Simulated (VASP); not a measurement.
# Sn (Fd-3m) in VASP: single point with PBE

Aim: the single point of Sn with PBE.

Program: VASP 6.6.1. These are calculated values, not measurements. Logs are shortened: lines on timing, memory, paths and dates and some standing lists are left out, and cuts for length are marked.

### Step 1. The cell of the first run

It takes space group Fd-3m (No. 227, cubic). The conventional cell has a = 6.656 Å, b = 6.656 Å, c = 6.656 Å, α = 90.00°, β = 90.00°, γ = 90.00°. Sn (site symmetry -43m) has 4 Sn at 2.88 Å within 3.8 Å.

This isn't the form of Sn at room conditions, which is tetragonal (white tin).

### Step 2. Single point, PBE (36.87 Å³/atom)

Input file INCAR:

```
ALGO = Normal
EDIFF = 1E-6
ENCUT = 500
GGA = PE
GGA_COMPAT = False
ISIF = 2
ISMEAR = 0
LASPH = True
LCHARG = False
LREAL = False
LWAVE = False
NBANDS = 21
NELM = 120
PREC = Accurate
SIGMA = 0.05
```

Input file KPOINTS:

```
k-points
0
Gamma
  6 6 6
```

Input file POSCAR:

```
Sn
1.0
    0.0000000000      3.3281859648      3.3281859648
    3.3281859648      0.0000000000      3.3281859648
    3.3281859648      3.3281859648      0.0000000000
Sn
2
Direct
    0.7500000000      0.7500000000      0.7500000000
    0.5000000000      0.5000000000      0.5000000000
```

Potentials or basis: VASP PAW PBE potentials, release 64 (Sn_d).

Run with:

```sh
> cat potpaw_PBE.64/Sn_d/POTCAR > POTCAR
> mpirun -np 1 vasp_std > vasp.out
```

OUTCAR:

```text
EDIFF = 1E-6
   ENCUT = 500
   GGA = PE
   ISIF = 2
   ISMEAR = 0
   LASPH = True
   LREAL = False
   NELM = 120
   PREC = Accurate

 ion  position               nearest neighbor table
   1  0.750  0.750  0.750-   2 2.88   2 2.88   2 2.88   2 2.88
   2  0.500  0.500  0.500-   1 2.88   1 2.88   1 2.88   1 2.88

  LATTYP: Found a face centered cubic cell.
 ALAT       =     6.6563719296

  Lattice vectors:

 A1 = (   0.0000000000,   3.3281859648,   3.3281859648)
 A2 = (   3.3281859648,   0.0000000000,   3.3281859648)
 A3 = (   3.3281859648,   3.3281859648,   0.0000000000)

Analysis of symmetry for initial positions (statically):
=====================================================================
 Subroutine PRICEL returns:
 Original cell was already a primitive cell.

 Routine SETGRP: Setting up the symmetry group for a
 face centered cubic supercell.

 Subroutine GETGRP returns: Found 48 space group operations
 (whereof 24 operations were pure point group operations)
 out of a pool of 48 trial point group operations.

The static configuration has the point symmetry T_d .
 The point group associated with its full space group is O_h .

Analysis of symmetry for dynamics (positions and initial velocities):
=====================================================================
 Subroutine PRICEL returns:
 Original cell was already a primitive cell.

 Routine SETGRP: Setting up the symmetry group for a
 face centered cubic supercell.

 Subroutine GETGRP returns: Found 48 space group operations
 (whereof 24 operations were pure point group operations)
 out of a pool of 48 trial point group operations.

The dynamic configuration has the point symmetry T_d .
 The point group associated with its full space group is O_h .

 Subroutine INISYM returns: Found 48 space group operations
 (whereof 24 operations are pure point group operations),
 and found     1 'primitive' translations

----------------------------------------------------------------------------------------

                                     Primitive cell

  volume of cell :      73.7314

  direct lattice vectors                    reciprocal lattice vectors
     0.000000000  3.328185965  3.328185965    -0.150231990  0.150231990  0.150231990
     3.328185965  0.000000000  3.328185965     0.150231990 -0.150231990  0.150231990
     3.328185965  3.328185965  0.000000000     0.150231990  0.150231990 -0.150231990

  length of vectors
     4.706765730  4.706765730  4.706765730     0.260209439  0.260209439  0.260209439

  position of ions in fractional coordinates (direct lattice)
     0.750000000  0.750000000  0.750000000
     0.500000000  0.500000000  0.500000000

  ion indices of the primitive-cell ions
   primitive index   ion index
                 1           1
                 2           2

----------------------------------------------------------------------------------------

 KPOINTS: k-points

Automatic generation of k-mesh.
 Grid dimensions read from file:
 generate k-points for:    6    6    6

 Generating k-lattice:

  Cartesian coordinates                     Fractional coordinates (reciprocal lattice)
    -0.025038665  0.025038665  0.025038665     0.166666667  0.000000000  0.000000000
     0.025038665 -0.025038665  0.025038665     0.000000000  0.166666667  0.000000000
     0.025038665  0.025038665 -0.025038665     0.000000000  0.000000000  0.166666667

  Length of vectors
     0.043368240  0.043368240  0.043368240

  Shift w.r.t. Gamma in fractional coordinates (k-lattice)
     0.000000000  0.000000000  0.000000000

 Subroutine IBZKPT returns following result:
 ===========================================

 Found     16 irreducible k-points:

 Following reciprocal coordinates:
            Coordinates               Weight
  0.000000  0.000000  0.000000      1.000000
  0.166667  0.000000  0.000000      8.000000
  0.333333  0.000000  0.000000      8.000000
  0.500000  0.000000  0.000000      4.000000
  0.166667  0.166667  0.000000      6.000000
  0.333333  0.166667  0.000000     24.000000
[... 8 lines left out ...]
 -0.333333  0.333333  0.166667     24.000000
 -0.333333  0.500000  0.166667     12.000000
   k-points           NKPTS =     16   k-points in BZ     NKDIM =     16   number of bands    NBANDS=     21
   number of dos      NEDOS =    301   number of ions     NIONS =      2
   total plane-waves  NPLWV =  46656
   dimension x,y,z NGX =    36 NGY =   36 NGZ =   36
   dimension x,y,z NGXF=    72 NGYF=   72 NGZF=   72
   ions per type =               2
   NGX,Y,Z   is equivalent  to a cutoff of  12.72, 12.72, 12.72 a.u.
   NGXF,Y,Z  is equivalent  to a cutoff of  25.43, 25.43, 25.43 a.u.
 SYSTEM =  unknown system
   PREC   = accura    normal or accurate (medium, high low for compatibility)
   ISTART =      0    job   : 0-new  1-cont  2-samecut
   ICHARG =      2    charge: 1-file 2-atom 10-const
   ISPIN  =      1    spin polarized calculation?
   LNONCOLLINEAR =      F non collinear calculations
   LSORBIT =      F    spin-orbit coupling
   LASPH  =      T    aspherical Exc in radial PAW
   ENCUT  =  500.0 eV  36.75 Ry    6.06 a.u.   8.58  8.58  8.58*2*pi/ulx,y,z
   NELM   =    120;   NELMIN=  2; NELMDL= -5     # of ELM steps
   EDIFF  = 0.1E-05   stopping-criterion for ELM
   LREAL  =      F    real-space projection
   EDIFFG = 0.1E-04   stopping-criterion for IOM
   NSW    =      0    number of steps for IOM
   IBRION =     -1    ionic relax: 0-MD 1-quasi-New 2-CG
   NFREE  =      0    steps in history (QN), initial steepest desc. (CG)
   ISIF   =      2    stress and relaxation
   ISYM   =      2    0-nonsym 1-usesym 2-fastsym
   POTIM  = 0.5000    time-step for ionic-motion
   TEBEG  =    0.0;   TEEND  =   0.0 temperature during run
   PSTRESS=    0.0 pullay stress
   NELECT =      28.0000    total number of electrons
   NUPDOWN=      -1.0000    fix difference up-down
   EMIN   =  10.00;   EMAX   =-10.00  energy-range for DOS
   EFERMI =   0.00;   METHOD = LEGACY
   ISMEAR =     0;   SIGMA  =   0.05  broadening in eV -4-tet -1-fermi 0-gaus
   EFERMI_NEDOS =   21; number of points for ismear=-14 and -15
   IALGO  =     38    algorithm
   IMIX   =      4    mixing-type and parameters
     AMIX     =   0.40;   BMIX     =  1.00
     AMIX_MAG =   1.60;   BMIX_MAG =  1.00
  volume/ion in A,a.u.               =      36.87       248.78
  Fermi-wavevector in a.u.,A,eV,Ry     =   1.185523  2.240313 19.122504  1.405464
  Thomas-Fermi vector in A             =   2.321715
   LORBIT       =      0    0 simple, 1 ext, 2 COOP (PROOUT), +10 PAW based schemes
   GGA     = PE    functional components
   LHFCALC =     F    Hartree Fock is set to
   AEXX    =    0.0000 exact exchange contribution
   IVDW    =     0    specifies the selected vdW correction
   LEPSILON=     F    determine dielectric tensor
   LRPA    =     F    only Hartree local field effects (RPA)
 non-spin polarized calculation
 Gauss-broadening in eV      SIGMA  =   0.05
  energy-cutoff  :      500.00
  volume of cell :       73.73
 maximum number of plane-waves:      1895
 NGX is ok and might be reduce to    36

 number of electron      28.0000008 magnetization

 Free energy of the ion-electron system (eV)
  ---------------------------------------------------
  ext. energy  EPLUGINS =         0.00000000
  ---------------------------------------------------
  free energy    TOTEN  =        -7.66045398 eV

  energy without entropy =       -7.65993151  energy(sigma->0) =       -7.66019275

 E-fermi :   4.7297     XC(G=0):  -8.5399

 val. band max:        4.7296874229   @ k =   0.5000   0.0000   0.0000
 cond. band min:       4.8953732385   @ k =   0.3333   0.0000   0.0000
 fundamental gap:      0.1656858156
 Fermi energy:         4.7296878099

 k-point     1 :       0.0000    0.0000    0.0000
  band No.  band energies     occupation
      1     -16.6730      2.00000
      2     -16.6730      2.00000
      3     -16.6730      2.00000
      4     -16.6235      2.00000
      5     -16.6235      2.00000
      6     -16.3714      2.00000
[... 13 lines left out ...]
     20      12.6523      0.00000
     21      12.6523      0.00000

 k-point     2 :       0.1667    0.0000    0.0000
  band No.  band energies     occupation
      1     -16.6859      2.00000
      2     -16.6859      2.00000
      3     -16.6675      2.00000
      4     -16.6047      2.00000
      5     -16.6047      2.00000
      6     -16.3989      2.00000
[... 13 lines left out ...]
     20      11.7169      0.00000
     21      11.7169      0.00000

 k-point     3 :       0.3333    0.0000    0.0000
  band No.  band energies     occupation
      1     -16.6989      2.00000
      2     -16.6989      2.00000
      3     -16.6560      2.00000
      4     -16.5819      2.00000
      5     -16.5819      2.00000
      6     -16.4188      2.00000
[... 13 lines left out ...]
     20      12.0801      0.00000
     21      12.0801      0.00000

 k-point     4 :       0.5000    0.0000    0.0000
  band No.  band energies     occupation
      1     -16.7026      2.00000
      2     -16.7026      2.00000
      3     -16.6500      2.00000
      4     -16.5744      2.00000
      5     -16.5744      2.00000
      6     -16.4245      2.00000
[... 13 lines left out ...]
     20      13.0906      0.00000
     21      13.4347      0.00000

 k-point     5 :       0.1667    0.1667    0.0000
  band No.  band energies     occupation
      1     -16.6848      2.00000
      2     -16.6848      2.00000
      3     -16.6790      2.00000
      4     -16.6061      2.00000
      5     -16.5831      2.00000
      6     -16.4349      2.00000
[... 13 lines left out ...]
     20      11.3204      0.00000
     21      12.9536      0.00000

 k-point     6 :       0.3333    0.1667    0.0000
  band No.  band energies     occupation
      1     -16.7070      2.00000
      2     -16.6976      2.00000
      3     -16.6568      2.00000
      4     -16.5827      2.00000
      5     -16.5537      2.00000
      6     -16.4652      2.00000
[... 13 lines left out ...]
     20      12.4105      0.00000
     21      13.0359      0.00000

 k-point     7 :       0.5000    0.1667    0.0000
  band No.  band energies     occupation
      1     -16.7208      2.00000
      2     -16.7069      2.00000
      3     -16.6289      2.00000
      4     -16.5603      2.00000
      5     -16.5509      2.00000
      6     -16.4620      2.00000
[... 13 lines left out ...]
     20      13.2401      0.00000
     21      13.5391      0.00000

 k-point     8 :      -0.3333    0.1667    0.0000
  band No.  band energies     occupation
      1     -16.7175      2.00000
      2     -16.7092      2.00000
      3     -16.6260      2.00000
      4     -16.5730      2.00000
      5     -16.5526      2.00000
      6     -16.4488      2.00000
[... 13 lines left out ...]
     20      12.0135      0.00000
     21      13.3364      0.00000

 k-point     9 :      -0.1667    0.1667    0.0000
  band No.  band energies     occupation
      1     -16.7012      2.00000
      2     -16.6985      2.00000
      3     -16.6524      2.00000
      4     -16.5934      2.00000
      5     -16.5747      2.00000
      6     -16.4313      2.00000
[... 13 lines left out ...]
     20      12.0594      0.00000
     21      12.1921      0.00000

 k-point    10 :       0.3333    0.3333    0.0000
  band No.  band energies     occupation
      1     -16.7059      2.00000
      2     -16.7059      2.00000
      3     -16.6590      2.00000
      4     -16.5589      2.00000
      5     -16.5204      2.00000
      6     -16.5071      2.00000
[... 13 lines left out ...]
     20      13.8629      0.00000
     21      13.9197      0.00000

 k-point    11 :       0.5000    0.3333    0.0000
  band No.  band energies     occupation
      1     -16.7244      2.00000
      2     -16.7131      2.00000
      3     -16.6198      2.00000
      4     -16.5437      2.00000
      5     -16.5291      2.00000
      6     -16.4834      2.00000
[... 13 lines left out ...]
     20      13.9702      0.00000
     21      14.0229      0.00000

 k-point    12 :      -0.3333    0.3333    0.0000
  band No.  band energies     occupation
      1     -16.7335      2.00000
      2     -16.7150      2.00000
      3     -16.6027      2.00000
      4     -16.5234      2.00000
      5     -16.5180      2.00000
      6     -16.4987      2.00000
[... 13 lines left out ...]
     20      12.1242      0.00000
     21      15.1600      0.00000

 k-point    13 :       0.5000    0.5000    0.0000
  band No.  band energies     occupation
      1     -16.7153      2.00000
      2     -16.7153      2.00000
      3     -16.6023      2.00000
      4     -16.6023      2.00000
      5     -16.4951      2.00000
      6     -16.4951      2.00000
[... 13 lines left out ...]
     20      13.6487      0.00000
     21      14.9831      0.00000

 k-point    14 :       0.5000    0.3333    0.1667
  band No.  band energies     occupation
      1     -16.7198      2.00000
      2     -16.7150      2.00000
      3     -16.6231      2.00000
      4     -16.5589      2.00000
      5     -16.5215      2.00000
      6     -16.4973      2.00000
[... 13 lines left out ...]
     20      12.6682      0.00000
     21      14.3119      0.00000

 k-point    15 :      -0.3333    0.3333    0.1667
  band No.  band energies     occupation
      1     -16.7308      2.00000
      2     -16.7190      2.00000
      3     -16.5963      2.00000
      4     -16.5373      2.00000
      5     -16.5138      2.00000
      6     -16.5017      2.00000
[... 13 lines left out ...]
     20      13.9123      0.00000
     21      14.1782      0.00000

 k-point    16 :      -0.3333    0.5000    0.1667
  band No.  band energies     occupation
      1     -16.7260      2.00000
      2     -16.7260      2.00000
      3     -16.5706      2.00000
      4     -16.5706      2.00000
      5     -16.4981      2.00000
      6     -16.4981      2.00000
[... 13 lines left out ...]
     20      13.4790      0.00000
     21      14.7643      0.00000

------------------------ aborting loop because EDIFF is reached ----------------------------------------

  FORCE on cell =-STRESS in cart. coord.  units (eV):
  Direction    XX          YY          ZZ          XY          YZ          ZX
  --------------------------------------------------------------------------------------
  -------------------------------------------------------------------------------------
  Total       -0.0132107     -0.0132107     -0.0132107     -0.0000000      0.0000000     -0.0000000
  in kB       -0.2870673     -0.2870673     -0.2870673     -0.0000000      0.0000000     -0.0000000
  external PRESSURE =      -0.2870673 kB  Pullay stress =       0.0000000 kB

 VOLUME and BASIS-vectors are now :
 -----------------------------------------------------------------------------
  energy-cutoff  :      500.00
  volume of cell :       73.73
      direct lattice vectors                 reciprocal lattice vectors
     0.000000000  3.328185965  3.328185965    -0.150231990  0.150231990  0.150231990
     3.328185965  0.000000000  3.328185965     0.150231990 -0.150231990  0.150231990
     3.328185965  3.328185965  0.000000000     0.150231990  0.150231990 -0.150231990

 POSITION                                       TOTAL-FORCE (eV/Angst)
 -----------------------------------------------------------------------------------
      4.99228      4.99228      4.99228         0.000000      0.000000      0.000000
      3.32819      3.32819      3.32819        -0.000000     -0.000000     -0.000000
 -----------------------------------------------------------------------------------
    total drift:                                0.000000      0.000000      0.000000

  FREE ENERGIE OF THE ION-ELECTRON SYSTEM (eV)
  ---------------------------------------------------
  free  energy   TOTEN  =        -7.6604539755 eV

  energy  without entropy=       -7.6599315147  energy(sigma->0) =       -7.66019275
```

Run time: 19 s. Hardware: 1 thread of Intel Xeon 8481C, shared host; peak memory 0.2 GiB.

What came out:

```
Free energy            : -7.6605 eV
Pressure               : 0.0 GPa
Band gap on the k mesh : zero (bands 14 and 15 overlap by 0.23 eV)
```

Levels at points of the mesh, in eV from the Fermi level:
```tsv
k point	band 12	band 13	band 14	band 15	band 16	band 17
(0.00, 0.00, 0.00)	-1.01	0.23	0.23	0.23	2.29	2.29
(0.50, 0.00, 0.00)	-5.89	-0.86	-0.86	0.00	3.34	3.34
(0.50, 0.50, 0.00)	-7.12	-2.08	-2.08	1.05	1.05	7.39
```

Caveat: spin-orbit coupling is left out, which moves the levels of the heavy elements.

The gap in the log of VASP goes by the Fermi energy; the results here count the filled bands.